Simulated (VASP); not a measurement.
Write the native input for VASP 6.6.1 that does the following.

```yaml
Task: single point
Functional: LDA
Potentials_or_basis: VASP PAW LDA potentials, release 64 (I)
Cutoff: 520 eV
k_mesh: 12 × 12 × 7
Occupations: fermi-dirac, width 0.08 eV
Spin: no spin polarisation
Dipole_correction: no
Further_INCAR_settings: ALGO = Normal; EDIFF = 1e-07; NBANDS = 14
```

The structure of I lies in POSCAR:

```
I
1.0
    3.9678696196      0.0000000000      0.0000000000
   -1.9839348098      3.4362758895      0.0000000000
    0.0000000000      0.0000000000      4.8937200782
I
2
Direct
    0.3333333333      0.6666666667      0.2500000000
    0.6666666667      0.3333333333      0.7500000000
```

These files were run (other wordings do the same):

INCAR

```
SYSTEM = I
PREC = Accurate ; ENCUT = 520
EDIFF = 1E-7 ; ISMEAR = -1
SIGMA = 0.08 ; LREAL = .FALSE.
LASPH = .TRUE. ; NELM = 80
ALGO = Normal ; ISIF = 2
LWAVE = .FALSE. ; LCHARG = .FALSE.
GGA = CA ; NBANDS = 14
```

KPOINTS

```
regular mesh
0
G
  12 12 7
  0 0 0
```

Potentials or basis: VASP PAW LDA potentials, release 64 (I).

The run is started by

```bash
$ cat potpaw_LDA.64/I/POTCAR > POTCAR
$ mpirun -np 1 vasp_std > vasp.out
```

It gave:

| Quantity | Value |
| --- | --- |
| Pressure | 0.0 GPa |
| Band gap on the k mesh | zero (bands 7 and 8 overlap by 2.04 eV) |

Caveat: spin-orbit coupling is left out, which moves the levels of the heavy elements.

Wall time 22 s on 1 thread of AMD EPYC 9R45 96-Core Processor (Zen 5) (shared host), peak memory 0.16 GiB.
